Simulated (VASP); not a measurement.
## Zn: relaxation of cell and atoms with PBE

Zn:

```
Zn
1.0
     2.66000    0.00000    0.00000
    -1.33000    2.30363    0.00000
     0.00000    0.00000    4.93696
Zn
2
Direct
  0.33333 0.66667 0.75000
  0.66667 0.33333 0.25000
```

```json
{"Program": "VASP 6.6.1", "Task": "relaxation of cell and atoms", "Functional": "PBE", "Potentials or basis": "VASP PAW PBE potentials, release 64 (Zn)", "Cutoff": "500 eV", "k mesh": "14 × 14 × 8", "Occupations": "gaussian, width 0.05 eV", "Spin": "no spin polarisation", "Dipole correction": "no", "Further INCAR settings": "ALGO = Normal; EDIFF = 1e-07; IBRION = 2; EDIFFG = -0.01; NSW = 80; ISIF = 3"}
```

```json
{
  "Relaxed volume": "15.12 Å³/atom",
  "Relaxed cell": "a = 2.680 Å, b = 2.680 Å, c = 4.862 Å, α = 90.00°, β = 90.00°, γ = 120.00°",
  "Space group after relaxing (to 0.1 Å)": "P6_3/mmc (No. 194)",
  "Energy gained by relaxing": "1.9 meV/atom",
  "Ionic steps": "5",
  "Pressure after relaxing": "0.0 GPa",
  "Band gap on the k mesh": "zero (bands 12 and 13 overlap by 4.09 eV)"
}
```

Step by step:
```
step  energy change (eV)  largest force (eV/Å)  pressure (GPa)  volume (Å³)
   1              0.0000                0.0000            0.30        30.25
   2             -0.0028                0.0000           -0.27        30.37
   3             -0.0032                0.0000           -0.48        30.44
   4             -0.0032                0.0000           -0.51        30.45
   5             -0.0037                0.0000           -0.04        30.23
```

Final structure:
```
Zn
1.0
     2.67955    0.00000    0.00000
    -1.33978    2.32056    0.00000
     0.00000    0.00000    4.86202
Zn
2
Direct
  0.33333 0.66667 0.75000
  0.66667 0.33333 0.25000
```

Levels at points of the mesh, in eV from the Fermi level:
```tsv
k point	band 8	band 9	band 10	band 11	band 12	band 13	band 14	band 15	band 16
(0.00, 0.00, 0.00)	-7.32	-7.32	-7.09	-7.09	-3.54	-2.75	14.47	17.05	17.05
(0.50, 0.00, 0.00)	-7.09	-6.93	-6.91	-2.92	-2.27	2.81	3.56	4.27	5.77
(0.00, 0.00, 0.50)	-7.61	-7.18	-7.18	-7.18	-7.18	5.06	5.06	18.40	18.40
(0.50, 0.00, 0.50)	-7.10	-6.92	-6.92	-1.90	-1.90	0.06	0.06	10.50	10.50
```

Wall time 2.2 min on 1 thread of Intel(R) Xeon(R) Processor (Emerald Rapids), with other jobs on the host, peak memory 0.17 GiB.
